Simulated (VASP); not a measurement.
The system is SrO.

```
Sr O
1.0
     0.00000    2.56980    2.56980
     2.56980    0.00000    2.56980
     2.56980    2.56980    0.00000
Sr O
1 1
Direct
  0.00000 0.00000 0.00000
  0.50000 0.50000 0.50000
```

```yaml
Program: VASP 6.6.1
Task: relaxation of cell and atoms
Functional: LDA
Potentials_or_basis: VASP PAW LDA potentials, release 64 (Sr_sv, O)
Cutoff: 600 eV
k_mesh: 8 × 8 × 8
Occupations: gaussian, width 0.02 eV
Spin: no spin polarisation
```

At the start: pressure -3.6 GPa; volume 16.97 Å³/atom.

Problem. How do energy, volume and symmetry change on relaxing?

Solution. Over 3 steps the energy falls by 7.3 meV/atom and the volume is 16.34 Å³/atom (-3.7 %); space group Fm-3m (No. 225, to 0.1 Å) before and after.

The path:
| step | energy change (eV) | largest force (eV/Å) | pressure (GPa) | volume (Å³) |
| --- | --- | --- | --- | --- |
| 1 | 0.0000 | 0.0000 | -3.58 | 33.94 |
| 2 | -0.0111 | 0.0000 | 1.94 | 32.11 |
| 3 | -0.0145 | 0.0000 | 0.00 | 32.69 |

Final structure:
```
Sr O
1.0
     0.00000    2.53776    2.53776
     2.53776    0.00000    2.53776
     2.53776    2.53776    0.00000
Sr O
1 1
Direct
  0.00000 0.00000 0.00000
  0.50000 0.50000 0.50000
```

Run time: the LDA cell relaxation behind this (2 atoms in its input) needed 36 s on one MPI rank of Intel Xeon 8481C. The command was `mpirun -np 1 vasp_std > vasp.out`. The host was shared with other jobs.
